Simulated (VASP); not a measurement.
# K3Zn4F12 (a cell with a defect) in VASP: a series of runs, part 2 of 2

VASP 6.6.1. The steps go on from the part before.

## Step 3: Single point, PBEsol

Input file INCAR:

```
  PREC = Accurate
  ENCUT = 520
  EDIFF = 1E-7
  ISMEAR = 0
  SIGMA = 0.05
  LREAL = Auto
  LASPH = T
  NELM = 80
  ALGO = Normal
  ISIF = 2
  LWAVE = F
  LCHARG = F
  GGA = PS
  NBANDS = 94
  NELECT = 160.0
```

Input file KPOINTS:

```
regular mesh
0
Gamma
  4 4 4
```

Input file POSCAR:

```
K3Zn4F12
1.0
   -4.0521678200      4.0521678200      4.0521678200
    4.0521678200     -4.0521678200      4.0521678200
    4.0521678200      4.0521678200     -4.0521678200
K Zn F
3 4 12
Direct
   -0.4411428844      0.0588571379      0.5000000222
   -0.0027569194     -0.0027569194      0.0000000000
    0.4972431028      0.4972431028      0.0000000000
    0.4965316318      0.5053651751      0.5000000222
    0.0053651529     -0.0034683904      0.5000000222
    0.0053651529      0.5053651751      0.0088335433
    0.4965316318     -0.0034683904     -0.0088335433
    0.7384613947      0.7637012181      0.5000000222
    0.2637013193      0.2384614959      0.5000000222
    0.2637011959      0.7637012181      0.0252398234
    0.7384613947      0.2384613725     -0.0252398234
    0.4902259946      0.2521811893      0.2380448054
   -0.0089225081      0.7480783459      0.2429991905
    0.0141363839      0.2521811893      0.7619552391
    0.5050791554      0.7480783459      0.7570008539
    0.7521812115      0.5141364061      0.7619552391
    0.2480783237      0.0050791332      0.7570008539
    0.2480783237      0.4910775142      0.2429991905
    0.7521812115     -0.0097740276      0.2380448054
```

Potentials or basis: VASP PAW PBE potentials, release 64 (K_sv, Zn, F).

Started as:

```sh
> cat potpaw_PBE.64/K_sv/POTCAR potpaw_PBE.64/Zn/POTCAR potpaw_PBE.64/F/POTCAR > POTCAR
> mpirun -np 1 vasp_std > vasp.out
```

OUTCAR:

```text
PREC = Accurate
   ENCUT = 520
   EDIFF = 1E-7
   ISMEAR = 0
   LREAL = Auto
   LASPH = T
   NELM = 80
   ISIF = 2
   GGA = PS
   NELECT = 160.0

 ion  position               nearest neighbor table
   1  0.559  0.059  0.500-  12 2.64  16 2.64  14 2.64  19 2.64   9 2.76  11 2.76  10 2.76   8 2.76
                             4 3.31   6 3.31   5 3.31   7 3.31
   2  0.997  0.997  0.000-  16 2.77  19 2.77  15 2.82  13 2.82  14 2.83  12 2.83  17 2.83  18 2.83

   3  0.497  0.497  0.000-  12 2.77  14 2.77  18 2.82  17 2.82  19 2.83  16 2.83  13 2.83  15 2.83

   4  0.497  0.505  0.500-  18 1.99  15 1.99   8 2.03   9 2.03  12 2.06  16 2.06   1 3.31
   5  0.005  0.997  0.500-  13 1.99  17 1.99   9 2.03   8 2.03  19 2.06  14 2.06   1 3.31
   6  0.005  0.505  0.009-  18 1.99  13 1.99  10 2.03  11 2.03  16 2.06  14 2.06   1 3.31
   7  0.497  0.997  0.991-  15 1.99  17 1.99  11 2.03  10 2.03  19 2.06  12 2.06   1 3.31
   8  0.738  0.764  0.500-   4 2.03   5 2.03   1 2.76
   9  0.264  0.238  0.500-   5 2.03   4 2.03   1 2.76
  10  0.264  0.764  0.025-   6 2.03   7 2.03   1 2.76
  11  0.738  0.238  0.975-   7 2.03   6 2.03   1 2.76
  12  0.490  0.252  0.238-   4 2.06   7 2.06   1 2.64   3 2.77   2 2.83
[... 224 lines left out ...]
  band No.  band energies     occupation
      1     -28.4501      2.00000
      2     -28.4173      2.00000
      3     -28.4069      2.00000
      4     -22.8992      2.00000
      5     -22.4953      2.00000
      6     -22.4953      2.00000
[... 1224 lines left out ...]
     91       8.5079      0.00000
     92       8.7671      0.00000
 [bands above 92 left out]

------------------------ aborting loop because EDIFF is reached ----------------------------------------

  FORCE on cell =-STRESS in cart. coord.  units (eV):
  Direction    XX          YY          ZZ          XY          YZ          ZX
  --------------------------------------------------------------------------------------
  -------------------------------------------------------------------------------------
  Total        5.5494813      5.5494813      4.6955095      0.0000000      0.0000000      0.0000000
  in kB       33.4072490     33.4072490     28.2664353      0.0000000      0.0000000      0.0000000
  external PRESSURE =      31.6936444 kB  Pullay stress =       0.0000000 kB

 VOLUME and BASIS-vectors are now :
 -----------------------------------------------------------------------------
  energy-cutoff  :      520.00
  volume of cell :      266.15
      direct lattice vectors                 reciprocal lattice vectors
    -4.052167820  4.052167820  4.052167820     0.000000000  0.123390743  0.123390743
     4.052167820 -4.052167820  4.052167820     0.123390743  0.000000000  0.123390743
     4.052167820  4.052167820 -4.052167820     0.123390743  0.123390743  0.000000000

 POSITION                                       TOTAL-FORCE (eV/Angst)
 -----------------------------------------------------------------------------------
      0.00000      4.05217      0.47700        -0.000000     -0.000000     -0.521726
      0.00000      0.00000      8.08199        -0.000000     -0.000000      0.049385
      0.00000      0.00000      4.02982        -0.000000      0.000000      0.049385
      2.06188      1.99029      2.03377        -0.079837      0.079837      0.038065
      6.04246     -1.99029      2.03377         0.079837     -0.079837      0.038065
      2.06188     -1.99029      2.03377        -0.079837     -0.079837      0.038065
[... 11 lines left out ...]
      1.96935      0.00000      2.01051        -0.016341     -0.000000      0.023075
      1.92919      0.00000      6.09593         0.086165     -0.000000      0.021000
 -----------------------------------------------------------------------------------
    total drift:                               -0.001546     -0.001531     -0.011992

  FREE ENERGIE OF THE ION-ELECTRON SYSTEM (eV)
  ---------------------------------------------------
  free  energy   TOTEN  =       -80.2424631957 eV

  energy  without entropy=      -80.2424631957  energy(sigma->0) =      -80.24246320
```

Run time: 8 min. Hardware: 1 thread of Intel Xeon 6975P-C (Granite Rapids), shared host; peak memory 0.49 GiB.

Results:

```
Free energy   : -80.2425 eV
Largest force : 0.522 eV/Å
```

Forces in eV/Å, atoms in the order of the input:
```
K    0.000  0.000 -0.522
K    0.000  0.000  0.049
K    0.000  0.000  0.049
Zn  -0.080  0.080  0.038
Zn   0.080 -0.080  0.038
Zn  -0.080 -0.080  0.038
Zn   0.080  0.080  0.038
F    0.035 -0.035  0.024
F   -0.035  0.035  0.024
F    0.035  0.035  0.024
F   -0.035 -0.035  0.024
F    0.000  0.086  0.021
F    0.000 -0.016  0.023
F    0.000 -0.086  0.021
F    0.000  0.016  0.023
F   -0.086  0.000  0.021
F    0.016  0.000  0.023
F   -0.016  0.000  0.023
F    0.086  0.000  0.021
```

Caveat: the cell carries a net charge on a neutralising background, which shifts energy and pressure; the cell is charged against a uniform background, so pressure and absolute levels hang on convention; the PAW data sets were made with another functional, which shifts forces and pressure a little.
